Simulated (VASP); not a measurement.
# Tl (P6_3/mmc) in VASP: further runs

Runs on Tl. Level: r2SCAN. Tasks: single point.

All numbers are computed with VASP 6.6.1; they aren't measurements. Logs are shortened: lines on timing, memory, paths and dates and some standing lists are left out, and cuts for length are marked.

### 1 The cell of the first run

The structure is hexagonal, space group P6_3/mmc (No. 194). Conventional cell: a = 3.539 Å, b = 3.539 Å, c = 5.562 Å, α = 90.00°, β = 90.00°, γ = 120.00°. Within 4.5 Å of Tl (site symmetry -6m2) lie 12 Tl at 3.45 to 3.54 Å.

### 2 Single point, r2SCAN

File POSCAR:

```
Tl
1.0
    3.5390101918      0.0000000000      0.0000000000
   -1.7695050959      3.0648727304      0.0000000000
    0.0000000000      0.0000000000      5.5624920705
Tl
2
Direct
    0.3333333333      0.6666666667      0.2500000000
    0.6666666667      0.3333333333      0.7500000000
```

File INCAR.step1:

```
SYSTEM = Tl
ALGO = Normal ; EDIFF = 1E-4
ENCUT = 520 ; GGA = PE
ISMEAR = -1 ; LASPH = .True.
LCHARG = .False. ; LREAL = .False.
LWAVE = .True. ; NBANDS = 20
NELM = 80 ; PREC = Accurate
SIGMA = 0.1
```

File INCAR.step2:

```
SYSTEM = Tl
ALGO = Normal ; EDIFF = 1E-6
ENCUT = 520 ; ISIF = 2
ISMEAR = -1 ; ISTART = 1
LASPH = .True. ; LCHARG = .True.
LELF = .True. ; LMIXTAU = .True.
LREAL = .False. ; LVHAR = .True.
LWAVE = .False. ; METAGGA = R2SCAN
NBANDS = 20 ; NELM = 80
PREC = Accurate ; SIGMA = 0.1
```

File KPOINTS:

```
k-points
0
Gamma
  3 3 2
  0 0 0
```

Potentials or basis: VASP PAW PBE potentials, release 64 (Tl_d).

Launch:

```console
$ cat potpaw_PBE.64/Tl_d/POTCAR > POTCAR
$ cp INCAR.step1 INCAR
$ mpirun -np 1 vasp_std > vasp.out
$ cp INCAR.step2 INCAR
$ mpirun -np 1 vasp_std > vasp.out
```

OUTCAR:

```text
SYSTEM = Tl
   EDIFF = 1E-6
   ENCUT = 520
   ISIF = 2
   ISMEAR = -1
   ISTART = 1
   LASPH = .True.
   LREAL = .False.
   METAGGA = R2SCAN
   NELM = 80
   PREC = Accurate

 ion  position               nearest neighbor table
   1  0.333  0.667  0.250-   2 3.45   2 3.45   2 3.45   2 3.45   2 3.45   2 3.45
   2  0.667  0.333  0.750-   1 3.45   1 3.45   1 3.45   1 3.45   1 3.45   1 3.45

  LATTYP: Found a hexagonal cell.
 ALAT       =     3.5390101918
 C/A-ratio  =     1.5717649199

  Lattice vectors:

 A1 = (   3.5390101918,   0.0000000000,   0.0000000000)
 A2 = (  -1.7695050959,   3.0648727304,   0.0000000000)
 A3 = (   0.0000000000,   0.0000000000,   5.5624920705)

Analysis of symmetry for initial positions (statically):
=====================================================================
 Subroutine PRICEL returns:
 Original cell was already a primitive cell.

 Routine SETGRP: Setting up the symmetry group for a
 hexagonal supercell.

 Subroutine GETGRP returns: Found 24 space group operations
 (whereof 12 operations were pure point group operations)
 out of a pool of 24 trial point group operations.

The static configuration has the point symmetry D_3d.
 The point group associated with its full space group is D_6h.

Analysis of symmetry for dynamics (positions and initial velocities):
=====================================================================
 Subroutine PRICEL returns:
 Original cell was already a primitive cell.

 Routine SETGRP: Setting up the symmetry group for a
 hexagonal supercell.

 Subroutine GETGRP returns: Found 24 space group operations
 (whereof 12 operations were pure point group operations)
 out of a pool of 24 trial point group operations.

The dynamic configuration has the point symmetry D_3d.
 The point group associated with its full space group is D_6h.

 Subroutine INISYM returns: Found 24 space group operations
 (whereof 12 operations are pure point group operations),
 and found     1 'primitive' translations

----------------------------------------------------------------------------------------

                                     Primitive cell

  volume of cell :      60.3342

  direct lattice vectors                    reciprocal lattice vectors
     3.539010192  0.000000000  0.000000000     0.282564883  0.163138911  0.000000000
    -1.769505096  3.064872730  0.000000000     0.000000000  0.326277822  0.000000000
     0.000000000  0.000000000  5.562492071     0.000000000  0.000000000  0.179775537

  length of vectors
     3.539010192  3.539010192  5.562492071     0.326277822  0.326277822  0.179775537

  position of ions in fractional coordinates (direct lattice)
     0.333333333  0.666666667  0.250000000
     0.666666667  0.333333333  0.750000000

  ion indices of the primitive-cell ions
   primitive index   ion index
                 1           1
                 2           2

----------------------------------------------------------------------------------------

 KPOINTS: k-points

Automatic generation of k-mesh.
 Grid dimensions read from file:
 generate k-points for:    3    3    2

 Generating k-lattice:

  Cartesian coordinates                     Fractional coordinates (reciprocal lattice)
     0.094188294  0.054379637  0.000000000     0.333333333 -0.000000000  0.000000000
     0.000000000  0.108759274  0.000000000     0.000000000  0.333333333  0.000000000
     0.000000000  0.000000000  0.089887769     0.000000000  0.000000000  0.500000000

  Length of vectors
     0.108759274  0.108759274  0.089887769

  Shift w.r.t. Gamma in fractional coordinates (k-lattice)
     0.000000000  0.000000000  0.000000000

 Subroutine IBZKPT returns following result:
 ===========================================

 Found      6 irreducible k-points:

 Following reciprocal coordinates:
            Coordinates               Weight
  0.000000  0.000000  0.000000      1.000000
  0.333333  0.000000  0.000000      6.000000
  0.333333  0.333333  0.000000      2.000000
  0.000000  0.000000  0.500000      1.000000
  0.333333  0.000000  0.500000      6.000000
  0.333333  0.333333  0.500000      2.000000
   k-points           NKPTS =      6   k-points in BZ     NKDIM =      6   number of bands    NBANDS=     20
   number of dos      NEDOS =    301   number of ions     NIONS =      2
   total plane-waves  NPLWV =  32928
   dimension x,y,z NGX =    28 NGY =   28 NGZ =   42
   dimension x,y,z NGXF=    56 NGYF=   56 NGZF=   84
   ions per type =               2
   NGX,Y,Z   is equivalent  to a cutoff of  13.15, 13.15, 12.55 a.u.
   NGXF,Y,Z  is equivalent  to a cutoff of  26.31, 26.31, 25.11 a.u.
 SYSTEM =  Tl
   PREC   = accura    normal or accurate (medium, high low for compatibility)
   ISTART =      1    job   : 0-new  1-cont  2-samecut
   ICHARG =      0    charge: 1-file 2-atom 10-const
   ISPIN  =      1    spin polarized calculation?
   LNONCOLLINEAR =      F non collinear calculations
   LSORBIT =      F    spin-orbit coupling
   LASPH  =      T    aspherical Exc in radial PAW
   ENCUT  =  520.0 eV  38.22 Ry    6.18 a.u.   6.58  6.58 10.34*2*pi/ulx,y,z
   NELM   =     80;   NELMIN=  2; NELMDL=  0     # of ELM steps
   EDIFF  = 0.1E-05   stopping-criterion for ELM
   LREAL  =      F    real-space projection
   EDIFFG = 0.1E-04   stopping-criterion for IOM
   NSW    =      0    number of steps for IOM
   IBRION =     -1    ionic relax: 0-MD 1-quasi-New 2-CG
   NFREE  =      0    steps in history (QN), initial steepest desc. (CG)
   ISIF   =      2    stress and relaxation
   ISYM   =      2    0-nonsym 1-usesym 2-fastsym
   POTIM  = 0.5000    time-step for ionic-motion
   TEBEG  =    0.0;   TEEND  =   0.0 temperature during run
   PSTRESS=    0.0 pullay stress
   NELECT =      26.0000    total number of electrons
   NUPDOWN=      -1.0000    fix difference up-down
   EMIN   =  10.00;   EMAX   =-10.00  energy-range for DOS
   EFERMI =   0.00;   METHOD = LEGACY
   ISMEAR =    -1;   SIGMA  =   0.10  broadening in eV -4-tet -1-fermi 0-gaus
   EFERMI_NEDOS =   21; number of points for ismear=-14 and -15
   IALGO  =     38    algorithm
   IMIX   =      4    mixing-type and parameters
     AMIX     =   0.40;   BMIX     =  1.00
     AMIX_MAG =   1.60;   BMIX_MAG =  1.00
  volume/ion in A,a.u.               =      30.17       203.58
  Fermi-wavevector in a.u.,A,eV,Ry     =   1.236549  2.336739 20.804041  1.529054
  Thomas-Fermi vector in A             =   2.371153
   LORBIT       =      0    0 simple, 1 ext, 2 COOP (PROOUT), +10 PAW based schemes
   METAGGA = R2SCAN    functional components
   LHFCALC =     F    Hartree Fock is set to
   AEXX    =    0.0000 exact exchange contribution
   IVDW    =     0    specifies the selected vdW correction
   LEPSILON=     F    determine dielectric tensor
   LRPA    =     F    only Hartree local field effects (RPA)
 non-spin polarized calculation
  energy-cutoff  :      520.00
  volume of cell :       60.33
 maximum number of plane-waves:      1665
 NGX is ok and might be reduce to    28

 number of electron      26.0000004 magnetization

 Free energy of the ion-electron system (eV)
  ---------------------------------------------------
  ext. energy  EPLUGINS =         0.00000000
  ---------------------------------------------------
  free energy    TOTEN  =      -105.66043222 eV

  energy without entropy =     -105.58894086  energy(sigma->0) =     -105.62468654

 E-fermi :   6.0225     XC(G=0): -10.5459

 val. band max:        5.9016185478   @ k =   0.3333   0.0000   0.0000
 cond. band min:       6.3144189061   @ k =   0.3333   0.3333   0.5000
 fundamental gap:      0.4128003583
 Fermi energy:         6.0225284192

 k-point     1 :       0.0000    0.0000    0.0000
  band No.  band energies     occupation
      1      -6.2520      2.00000
      2      -6.1301      2.00000
      3      -6.1301      2.00000
      4      -6.0805      2.00000
      5      -6.0805      2.00000
      6      -6.0417      2.00000
[... 12 lines left out ...]
     19      16.9004      0.00000
     20      17.2282      0.00000

 k-point     2 :       0.3333    0.0000    0.0000
  band No.  band energies     occupation
      1      -6.3710      2.00000
      2      -6.1883      2.00000
      3      -6.1718      2.00000
      4      -6.0958      2.00000
      5      -5.9264      2.00000
      6      -5.8467      2.00000
[... 12 lines left out ...]
     19      14.7382      0.00000
     20      16.6740      0.00000

 k-point     3 :       0.3333    0.3333    0.0000
  band No.  band energies     occupation
      1      -6.3160      2.00000
      2      -6.1100      2.00000
      3      -6.1100      2.00000
      4      -6.0250      2.00000
      5      -5.9995      2.00000
      6      -5.9995      2.00000
[... 12 lines left out ...]
     19      12.9148      0.00000
     20      21.7101      0.00000

 k-point     4 :       0.0000    0.0000    0.5000
  band No.  band energies     occupation
      1      -6.1563      2.00000
      2      -6.1563      2.00000
      3      -6.1563      2.00000
      4      -6.1563      2.00000
      5      -6.1243      2.00000
      6      -6.1243      2.00000
[... 12 lines left out ...]
     19      16.8918      0.00000
     20      16.8918      0.00000

 k-point     5 :       0.3333    0.0000    0.5000
  band No.  band energies     occupation
      1      -6.2760      2.00000
      2      -6.2760      2.00000
      3      -6.1587      2.00000
      4      -6.1587      2.00000
      5      -5.9226      2.00000
      6      -5.9226      2.00000
[... 12 lines left out ...]
     19      15.1037      0.00000
     20      15.1037      0.00000

 k-point     6 :       0.3333    0.3333    0.5000
  band No.  band energies     occupation
      1      -6.2111      2.00000
      2      -6.2111      2.00000
      3      -6.0142      2.00000
      4      -6.0142      2.00000
      5      -5.9699      2.00000
      6      -5.9699      2.00000
[... 12 lines left out ...]
     19      17.3899      0.00000
     20      17.3899      0.00000

------------------------ aborting loop because EDIFF is reached ----------------------------------------

  FORCE on cell =-STRESS in cart. coord.  units (eV):
  Direction    XX          YY          ZZ          XY          YZ          ZX
  --------------------------------------------------------------------------------------
  -------------------------------------------------------------------------------------
  Total       -0.0124943     -0.0124943      0.1286174      0.0000000     -0.0000000      0.0000000
  in kB       -0.3317879     -0.3317879      3.4154410      0.0000000     -0.0000000      0.0000000
  external PRESSURE =       0.9172884 kB  Pullay stress =       0.0000000 kB

 VOLUME and BASIS-vectors are now :
 -----------------------------------------------------------------------------
  energy-cutoff  :      520.00
  volume of cell :       60.33
      direct lattice vectors                 reciprocal lattice vectors
     3.539010192  0.000000000  0.000000000     0.282564883  0.163138911  0.000000000
    -1.769505096  3.064872730  0.000000000     0.000000000  0.326277822  0.000000000
     0.000000000  0.000000000  5.562492071     0.000000000  0.000000000  0.179775537

 POSITION                                       TOTAL-FORCE (eV/Angst)
 -----------------------------------------------------------------------------------
     -0.00000      2.04325      1.39062         0.000000      0.000000      0.000000
      1.76951      1.02162      4.17187        -0.000000     -0.000000      0.000000
 -----------------------------------------------------------------------------------
    total drift:                               -0.000000      0.000000     -0.000000

  FREE ENERGIE OF THE ION-ELECTRON SYSTEM (eV)
  ---------------------------------------------------
  free  energy   TOTEN  =      -105.6604322189 eV

  energy  without entropy=     -105.5889408615  energy(sigma->0) =     -105.62468654
```

Run time: 23 s. Hardware: 1 thread of Intel Xeon 6975P-C (Granite Rapids), shared host; peak memory 0.18 GiB.

What came out:

```yaml
Free_energy: -105.6604 eV
Pressure: 0.1 GPa
Band_gap_on_the_k_mesh: zero (bands 13 and 14 overlap by 4.46 eV)
```

Stress tensor (GPa, compression positive):
```
-0.03  0.00  0.00
 0.00 -0.03  0.00
 0.00  0.00  0.34
```

Caveat: the k points lie up to 0.68 Å⁻¹ apart, too coarse for converged energies and pressures of a metal; the PAW data sets were made with another functional, which shifts forces and pressure a little; spin-orbit coupling is left out, which moves the levels of the heavy elements.

(Continued in part 2 of 2.)

The gap in the log of VASP goes by the Fermi energy; the results here count the filled bands.